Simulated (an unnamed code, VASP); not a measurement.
# One calculation of Si, two programs

```
Si
1.0
     0.00000    2.71055    2.71055
     2.71055    0.00000    2.71055
     2.71055    2.71055    0.00000
Si
2
Direct
  0.00000 0.00000 0.00000
  0.25000 0.25000 0.25000
```

Alike in both runs: functional PBE; dispersion D3(BJ); k mesh 10 × 10 × 10; occupations gaussian, width 0.02 eV; no spin polarisation.

The unnamed code relaxed the structure, and its values are those at the end. VASP's run is a single point on that final structure, the one shown.

```csv
,VASP,unnamed code
version,VASP 6.6.1,unnamed code
potentials or method,"VASP PAW PBE potentials, release 64 (Si)","scalar-relativistic, plane waves, PAW"
plane-wave cutoff (eV),500,420
valence electrons in the cell,8,8
```

|  | VASP | unnamed code | unnamed code less VASP |
| --- | --- | --- | --- |
| gap on the k mesh at the Fermi level (eV) | 0.57 | 0.57 | -0.001 |
| least direct gap on the mesh (eV) | 2.57 | 2.56 | -0.005 |
| pressure (GPa) | -0.1 | 0.0 | +0.06 |

Run times:

- unnamed code: 3.5 s of wall time on 2 threads of an AMD EPYC 7R43 (Zen 3), started by `dft run input.yaml --threads 2 --pin off --max-ram 5120MiB --backend cpu --events-out ev --progress --plain --runs-dir out`.

Each time is that of a single run on a host shared with other jobs, which can slow it. The unnamed code's time covers its whole relaxation, of 4 steps. The unnamed code was a development build. These times show the scale of the cost.
